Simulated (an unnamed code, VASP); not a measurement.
# One calculation of SnTe, two programs

```xyz
2
Lattice="2.5241 -3.0352 0.0000 2.5241 3.0352 0.0000 0.0000 0.0000 4.0718" Properties=species:S:1:pos:R:3 pbc="T T T"
Sn    2.5241    0.0000    0.0000
Te    0.0000    0.0000    0.0000
```

Alike in both runs: task relaxation of cell and atoms; functional PBE; k mesh 4 × 4 × 4; occupations gaussian, width 0.1 eV; no spin polarisation.

|  | VASP | unnamed code |
| --- | --- | --- |
| version | VASP 6.6.1 | unnamed code |
| potentials or method | VASP PAW PBE potentials, release 64 (Sn_d, Te) | scalar-relativistic, plane waves, PAW |
| plane-wave cutoff (eV) | 600 | 420 |
| valence electrons in the cell | 20 | 30 |

```csv
,VASP,unnamed code,unnamed code less VASP
"gap on the k mesh at the Fermi level, each at its own relaxed structure (eV)",none,none,-
relaxed volume (Å³/atom),31.56,31.49,-0.065
relaxed length of the cell vector where the two differ most in proportion (Å),4.455,4.450,-0.0047
```

A gap of «none» marks a metal or a gap that the smearing closes. VASP's potentials hold 20 valence electrons a cell and the unnamed code's 30, so a difference there can come from the potentials and not from the codes.

The k mesh is coarse, so the values compare programs but aren't converged. Spin-orbit coupling is off throughout.

Time and hardware:

- unnamed code: 14 s of wall time on 1 thread of an Intel Xeon 6975P-C (Granite Rapids), started by `dft run input.yaml --threads 1 --pin off --max-ram 2560MiB --backend cpu --events-out ev --progress --plain --runs-dir out`.

Each time is that of a single run on a host shared with other jobs, which can slow it. The unnamed code's time covers its whole relaxation, of 15 steps. The unnamed code was a development build. These times show the scale of the cost.
